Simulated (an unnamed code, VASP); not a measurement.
## MgSe in VASP and in the unnamed code

```
Mg Se
1.0
     0.00000    2.95500    2.95500
     2.95500    0.00000    2.95500
     2.95500    2.95500    0.00000
Mg Se
1 1
Cartesian
  0.0000 0.0000 0.0000
  1.4775 1.4775 1.4775
```

Alike in both runs: task single point; functional LDA; k mesh 6 × 6 × 6; occupations gaussian, width 0.1 eV; no spin polarisation.

|  | VASP | unnamed code |
| --- | --- | --- |
| version | VASP 6.6.1 | unnamed code |
| potentials or method | VASP PAW LDA potentials, release 64 (Mg, Se), cutoff 600 eV | scalar-relativistic, plane waves, PAW |
| valence electrons in the cell | 8 | 26 |

VASP gave:

| Item | Value |
| --- | --- |
| gap on the k mesh at the Fermi level (eV) | 2.48 |
| least direct gap on the mesh (eV) | 2.48 |
| pressure (GPa) | -1.1 |

Task: What did the unnamed code give for the same quantities?

Result: gap on the k mesh at the Fermi level (eV): 2.46; least direct gap on the mesh (eV): 2.46; pressure (GPa): -0.9.

LDA's correlation is that of Perdew and Zunger in VASP and of Perdew and Wang (1992) in the unnamed code. VASP's potentials hold 8 valence electrons a cell and the unnamed code's 26, so a difference there can come from the potentials and not from the codes.

Time and hardware:

- unnamed code: 0.42 s of wall time on 2 threads of an Intel Xeon 6975P-C (Granite Rapids), started by `dft run input.yaml --threads 2 --pin off --max-ram 5120MiB --backend cpu --events-out ev --progress --plain --runs-dir out`.

Each time is that of a single run on a host shared with other jobs, which can slow it. A time includes anything else that the run computed. The unnamed code was a development build. These times show the scale of the cost.
